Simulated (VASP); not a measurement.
# Hg2O (P-4m2) in VASP: single point with PBE

Aim: the single point of Hg2O with PBE.

Everything below comes from runs of VASP 6.6.1. Logs are shortened: lines on timing, memory, paths and dates and some standing lists are left out, and cuts for length are marked.

## Step 1: The cell of the first run

The structure is tetragonal, space group P-4m2 (No. 115). Conventional cell: a = 3.517 Å, b = 3.517 Å, c = 4.722 Å, α = 90.00°, β = 90.00°, γ = 90.00°. Hg (site symmetry 2mm) has 2 O at 2.31 Å and 4 Hg at 3.02 Å within 3.1 Å. Within 3.1 Å of O (site symmetry -4m2) lie 4 Hg at 2.31 Å.

The cell was generated, and may not be a known phase.

## Step 2: Single point, PBE

Input file INCAR:

```
SYSTEM = Hg2O
ALGO     = Normal         ! electronic algorithm
EDIFF    = 1E-6           ! SCF threshold, eV
ENCUT    = 600            ! plane-wave cutoff, eV
GGA      = PE             ! functional
GGA_COMPAT= .FALSE.      
ISIF     = 2              ! what is computed and relaxed
ISMEAR   = 0              ! smearing method
LASPH    = .TRUE.         ! aspherical terms in the spheres
LCHARG   = .TRUE.         ! write CHGCAR
LELF     = .TRUE.         ! ELF
LREAL    = .FALSE.        ! projectors in reciprocal space
LVHAR    = .TRUE.       
LWAVE    = .FALSE.        ! write WAVECAR
NBANDS   = 22             ! bands
NELM     = 120            ! most SCF steps
PREC     = Accurate       ! precision mode
SIGMA    = 0.1            ! smearing width, eV
```

Input file KPOINTS:

```
k-points
0
G
  6 6 4
  0 0 0
```

Input file POSCAR:

```
Hg2O
1.0
    3.5171323026      0.0000000000      0.0000000000
    0.0000000000      3.5171323026      0.0000000000
    0.0000000000      0.0000000000      4.7222665666
Hg O
2 1
Direct
    0.5000000000      0.0000000000      0.6817498975
    0.0000000000      0.5000000000      0.3182501025
    0.0000000000      0.0000000000      0.0000000000
```

Potentials or basis: VASP PAW PBE potentials, release 64 (Hg, O).

The run is started by

```bash
$ cat potpaw_PBE.64/Hg/POTCAR potpaw_PBE.64/O/POTCAR > POTCAR
$ mpirun -np 1 vasp_std > vasp.out
```

OUTCAR:

```text
SYSTEM = Hg2O
   EDIFF = 1E-6
   ENCUT = 600
   GGA = PE
   ISIF = 2
   ISMEAR = 0
   LASPH = .TRUE.
   LREAL = .FALSE.
   NELM = 120
   PREC = Accurate

 ion  position               nearest neighbor table
   1  0.500  0.000  0.682-   3 2.31   3 2.31   2 3.02   2 3.02   2 3.02   2 3.02
   2  0.000  0.500  0.318-   3 2.31   3 2.31   1 3.02   1 3.02   1 3.02   1 3.02
   3  0.000  0.000  0.000-   1 2.31   2 2.31   2 2.31   1 2.31

  LATTYP: Found a simple tetragonal cell.
 ALAT       =     3.5171323026
 C/A-ratio  =     1.3426468385

  Lattice vectors:

 A1 = (   3.5171323026,   0.0000000000,   0.0000000000)
 A2 = (   0.0000000000,   3.5171323026,   0.0000000000)
 A3 = (   0.0000000000,   0.0000000000,   4.7222665666)

Analysis of symmetry for initial positions (statically):
=====================================================================
 Subroutine PRICEL returns:
 Original cell was already a primitive cell.

 Routine SETGRP: Setting up the symmetry group for a
 simple tetragonal supercell.

 Subroutine GETGRP returns: Found  8 space group operations
 (whereof  8 operations were pure point group operations)
 out of a pool of 16 trial point group operations.

The static configuration has the point symmetry D_2d.

Analysis of symmetry for dynamics (positions and initial velocities):
=====================================================================
 Subroutine PRICEL returns:
 Original cell was already a primitive cell.

 Routine SETGRP: Setting up the symmetry group for a
 simple tetragonal supercell.

 Subroutine GETGRP returns: Found  8 space group operations
 (whereof  8 operations were pure point group operations)
 out of a pool of 16 trial point group operations.

The dynamic configuration has the point symmetry D_2d.

 Subroutine INISYM returns: Found  8 space group operations
 (whereof  8 operations are pure point group operations),
 and found     1 'primitive' translations

----------------------------------------------------------------------------------------

                                     Primitive cell

  volume of cell :      58.4155

  direct lattice vectors                    reciprocal lattice vectors
     3.517132303  0.000000000  0.000000000     0.284322543  0.000000000  0.000000000
     0.000000000  3.517132303  0.000000000     0.000000000  0.284322543  0.000000000
     0.000000000  0.000000000  4.722266567     0.000000000  0.000000000  0.211762717

  length of vectors
     3.517132303  3.517132303  4.722266567     0.284322543  0.284322543  0.211762717

  position of ions in fractional coordinates (direct lattice)
     0.500000000  0.000000000  0.681749897
     0.000000000  0.500000000  0.318250103
     0.000000000  0.000000000  0.000000000

  ion indices of the primitive-cell ions
   primitive index   ion index
                 1           1
                 2           2
                 3           3

----------------------------------------------------------------------------------------

 KPOINTS: k-points

Automatic generation of k-mesh.
 Grid dimensions read from file:
 generate k-points for:    6    6    4

 Generating k-lattice:

  Cartesian coordinates                     Fractional coordinates (reciprocal lattice)
     0.047387090  0.000000000  0.000000000     0.166666667  0.000000000  0.000000000
     0.000000000  0.047387090  0.000000000     0.000000000  0.166666667  0.000000000
     0.000000000  0.000000000  0.052940679     0.000000000  0.000000000  0.250000000

  Length of vectors
     0.047387090  0.047387090  0.052940679

  Shift w.r.t. Gamma in fractional coordinates (k-lattice)
     0.000000000  0.000000000  0.000000000

 Subroutine IBZKPT returns following result:
 ===========================================

 Found     30 irreducible k-points:

 Following reciprocal coordinates:
            Coordinates               Weight
  0.000000  0.000000  0.000000      1.000000
  0.166667  0.000000  0.000000      4.000000
  0.333333  0.000000  0.000000      4.000000
  0.500000  0.000000  0.000000      2.000000
  0.166667  0.166667  0.000000      4.000000
  0.333333  0.166667  0.000000      8.000000
[... 16 lines left out ...]
  0.333333  0.000000  0.500000      4.000000
  0.500000  0.000000  0.500000      2.000000
 [... further k-points ...]
   k-points           NKPTS =     30   k-points in BZ     NKDIM =     30   number of bands    NBANDS=     22
   number of dos      NEDOS =    301   number of ions     NIONS =      3
   total plane-waves  NPLWV =  31360
   dimension x,y,z NGX =    28 NGY =   28 NGZ =   40
   dimension x,y,z NGXF=    56 NGYF=   56 NGZF=   80
   ions per type =               2   1
   NGX,Y,Z   is equivalent  to a cutoff of  13.23, 13.23, 14.08 a.u.
   NGXF,Y,Z  is equivalent  to a cutoff of  26.47, 26.47, 28.16 a.u.
 SYSTEM =  Hg2O
   PREC   = accura    normal or accurate (medium, high low for compatibility)
   ISTART =      0    job   : 0-new  1-cont  2-samecut
   ICHARG =      2    charge: 1-file 2-atom 10-const
   ISPIN  =      1    spin polarized calculation?
   LNONCOLLINEAR =      F non collinear calculations
   LSORBIT =      F    spin-orbit coupling
   LASPH  =      T    aspherical Exc in radial PAW
   ENCUT  =  600.0 eV  44.10 Ry    6.64 a.u.   7.02  7.02  9.43*2*pi/ulx,y,z
   NELM   =    120;   NELMIN=  2; NELMDL= -5     # of ELM steps
   EDIFF  = 0.1E-05   stopping-criterion for ELM
   LREAL  =      F    real-space projection
   EDIFFG = 0.1E-04   stopping-criterion for IOM
   NSW    =      0    number of steps for IOM
   IBRION =     -1    ionic relax: 0-MD 1-quasi-New 2-CG
   NFREE  =      0    steps in history (QN), initial steepest desc. (CG)
   ISIF   =      2    stress and relaxation
   ISYM   =      2    0-nonsym 1-usesym 2-fastsym
   POTIM  = 0.5000    time-step for ionic-motion
   TEBEG  =    0.0;   TEEND  =   0.0 temperature during run
   PSTRESS=    0.0 pullay stress
   NELECT =      30.0000    total number of electrons
   NUPDOWN=      -1.0000    fix difference up-down
   EMIN   =  10.00;   EMAX   =-10.00  energy-range for DOS
   EFERMI =   0.00;   METHOD = LEGACY
   ISMEAR =     0;   SIGMA  =   0.10  broadening in eV -4-tet -1-fermi 0-gaus
   EFERMI_NEDOS =   21; number of points for ismear=-14 and -15
   IALGO  =     38    algorithm
   IMIX   =      4    mixing-type and parameters
     AMIX     =   0.40;   BMIX     =  1.00
     AMIX_MAG =   1.60;   BMIX_MAG =  1.00
  volume/ion in A,a.u.               =      19.47       131.40
  Fermi-wavevector in a.u.,A,eV,Ry     =   1.311010  2.477449 23.384969  1.718747
  Thomas-Fermi vector in A             =   2.441501
   LORBIT       =      0    0 simple, 1 ext, 2 COOP (PROOUT), +10 PAW based schemes
   GGA     = PE    functional components
   LHFCALC =     F    Hartree Fock is set to
   AEXX    =    0.0000 exact exchange contribution
   IVDW    =     0    specifies the selected vdW correction
   LEPSILON=     F    determine dielectric tensor
   LRPA    =     F    only Hartree local field effects (RPA)
 non-spin polarized calculation
 Gauss-broadening in eV      SIGMA  =   0.10
  energy-cutoff  :      600.00
  volume of cell :       58.42
 maximum number of plane-waves:      1976
   NGX = 15   NGY = 15   NGZ = 19

 number of electron      30.0000006 magnetization

 Free energy of the ion-electron system (eV)
  ---------------------------------------------------
  ext. energy  EPLUGINS =         0.00000000
  ---------------------------------------------------
  free energy    TOTEN  =        -5.48852501 eV

  energy without entropy =       -5.48454745  energy(sigma->0) =       -5.48653623

 E-fermi :   1.7849     XC(G=0): -10.4770

 val. band max:        1.7617941842   @ k =   0.5000   0.0000   0.0000
 cond. band min:       1.7882353119   @ k =   0.5000   0.1667   0.0000
 fundamental gap:      0.0264411277
 Fermi energy:         1.7848589111

 k-point     1 :       0.0000    0.0000    0.0000
  band No.  band energies     occupation
      1     -15.5958      2.00000
      2      -5.5523      2.00000
      3      -5.4193      2.00000
      4      -5.0888      2.00000
      5      -5.0888      2.00000
      6      -4.7011      2.00000
[... 14 lines left out ...]
     21      14.2953      0.00000
     22      15.2393      0.00000

 k-point     2 :       0.1667    0.0000    0.0000
  band No.  band energies     occupation
      1     -15.5588      2.00000
      2      -5.5604      2.00000
      3      -5.3866      2.00000
      4      -5.0461      2.00000
      5      -4.9653      2.00000
      6      -4.7526      2.00000
[... 14 lines left out ...]
     21      13.1382      0.00000
     22      14.6397      0.00000

 k-point     3 :       0.3333    0.0000    0.0000
  band No.  band energies     occupation
      1     -15.4846      2.00000
      2      -5.7178      2.00000
      3      -5.2420      2.00000
      4      -4.9627      2.00000
      5      -4.8238      2.00000
      6      -4.7097      2.00000
[... 14 lines left out ...]
     21      12.9255      0.00000
     22      13.5472      0.00000

 k-point     4 :       0.5000    0.0000    0.0000
  band No.  band energies     occupation
      1     -15.4476      2.00000
      2      -5.7122      2.00000
      3      -5.3264      2.00000
      4      -4.9323      2.00000
      5      -4.8753      2.00000
      6      -4.5614      2.00000
[... 14 lines left out ...]
     21      12.0150      0.00000
     22      13.7297      0.00000

 k-point     5 :       0.1667    0.1667    0.0000
  band No.  band energies     occupation
      1     -15.5241      2.00000
      2      -5.3971      2.00000
      3      -5.3696      2.00000
      4      -5.2099      2.00000
      5      -4.8389      2.00000
      6      -4.7494      2.00000
[... 417 lines left out ...]
 k-point    22 :       0.1667    0.0000    0.5000
  band No.  band energies     occupation
      1     -15.5133      2.00000
      2      -5.9051      2.00000
      3      -5.2971      2.00000
      4      -5.0017      2.00000
      5      -4.9110      2.00000
      6      -4.7236      2.00000
[... 14 lines left out ...]
     21      13.8434      0.00000
     22      14.7416      0.00000

 k-point    23 :       0.3333    0.0000    0.5000
  band No.  band energies     occupation
      1     -15.4666      2.00000
      2      -5.4228      2.00000
      3      -5.3703      2.00000
      4      -5.2328      2.00000
      5      -4.8928      2.00000
      6      -4.6916      2.00000
[... 14 lines left out ...]
     21      14.1868      0.00000
     22      14.2656      0.00000

 k-point    24 :       0.5000    0.0000    0.5000
  band No.  band energies     occupation
      1     -15.4435      2.00000
      2      -5.4655      2.00000
      3      -5.3213      2.00000
      4      -5.0914      2.00000
      5      -4.9765      2.00000
      6      -4.6613      2.00000
[... 14 lines left out ...]
     21      13.8288      0.00000
     22      13.9220      0.00000

 [... further k-points ...]

------------------------ aborting loop because EDIFF is reached ----------------------------------------

  FORCE on cell =-STRESS in cart. coord.  units (eV):
  Direction    XX          YY          ZZ          XY          YZ          ZX
  --------------------------------------------------------------------------------------
  -------------------------------------------------------------------------------------
  Total        0.0389583      0.0389583      0.3662884      0.0000000      0.0000000     -0.0000000
  in kB        1.0685199      1.0685199     10.0462939      0.0000000      0.0000000     -0.0000000
  external PRESSURE =       4.0611112 kB  Pullay stress =       0.0000000 kB

 VOLUME and BASIS-vectors are now :
 -----------------------------------------------------------------------------
  energy-cutoff  :      600.00
  volume of cell :       58.42
      direct lattice vectors                 reciprocal lattice vectors
     3.517132303  0.000000000  0.000000000     0.284322543  0.000000000  0.000000000
     0.000000000  3.517132303  0.000000000     0.000000000  0.284322543  0.000000000
     0.000000000  0.000000000  4.722266567     0.000000000  0.000000000  0.211762717

 POSITION                                       TOTAL-FORCE (eV/Angst)
 -----------------------------------------------------------------------------------
      1.75857      0.00000      3.21940         0.000000      0.000000      0.063163
      0.00000      1.75857      1.50286         0.000000     -0.000000     -0.063163
      0.00000      0.00000      0.00000        -0.000000     -0.000000      0.000000
 -----------------------------------------------------------------------------------
    total drift:                               -0.000000      0.000000      0.000000

  FREE ENERGIE OF THE ION-ELECTRON SYSTEM (eV)
  ---------------------------------------------------
  free  energy   TOTEN  =        -5.4885250053 eV

  energy  without entropy=       -5.4845474479  energy(sigma->0) =       -5.48653623
```

It took 40 s on 1 thread of Intel Xeon 8481C, shared host; peak memory 0.2 GiB.

Results:

```yaml
Free_energy: -5.4885 eV
Pressure: 0.4 GPa
Largest_force: 0.063 eV/Å
Band_gap_on_the_k_mesh: zero (bands 15 and 16 overlap by 1.87 eV)
```

Forces in eV/Å, atoms in the order of the input:
```
Hg   0.000  0.000  0.063
Hg   0.000  0.000 -0.063
O    0.000  0.000  0.000
```

Stress tensor (GPa, compression positive):
```
0.11 0.00 0.00
0.00 0.11 0.00
0.00 0.00 1.00
```

Caveat: spin-orbit coupling is left out, which moves the levels of the heavy elements.

The gap in the log of VASP goes by the Fermi energy; the results here count the filled bands.